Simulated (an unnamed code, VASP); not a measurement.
## Yb in VASP and in the unnamed code

```
Yb
1.0
     0.00000    4.32926    4.32926
     4.32926    0.00000    4.32926
     4.32926    4.32926    0.00000
Yb
2
Cartesian
  1.0823 1.0823 1.0823
  7.5762 7.5762 7.5762
```

Alike in both runs: task single point; functional PBEsol; k mesh 8 × 8 × 8; occupations fermi-dirac, width 0.1 eV; no spin polarisation.

|  | VASP | unnamed code |
| --- | --- | --- |
| version | VASP 6.6.1 | unnamed code |
| potentials or method | VASP PAW PBE potentials, release 64 (Yb) | plane waves (420 eV) with PAW, scalar-relativistic |
| plane-wave cutoff (eV) | 520 | 420 |
| valence electrons in the cell | 48 | 48 |

```csv
,VASP,unnamed code,unnamed code less VASP
pressure (GPa),-0.5,-0.4,+0.10
```

VASP's potentials were made for PBE, not for PBEsol, and the unnamed code warns of the same on its side.

Neither program's run includes spin-orbit coupling.

How long it took:

- unnamed code: 5.3 s of wall time on 2 threads of an Intel Xeon Platinum 8259CL (Skylake/Cascade Lake).

Each run was timed once on a host shared with other jobs, which can slow it. A run may also have computed things that aren't shown. The unnamed code was a development build.
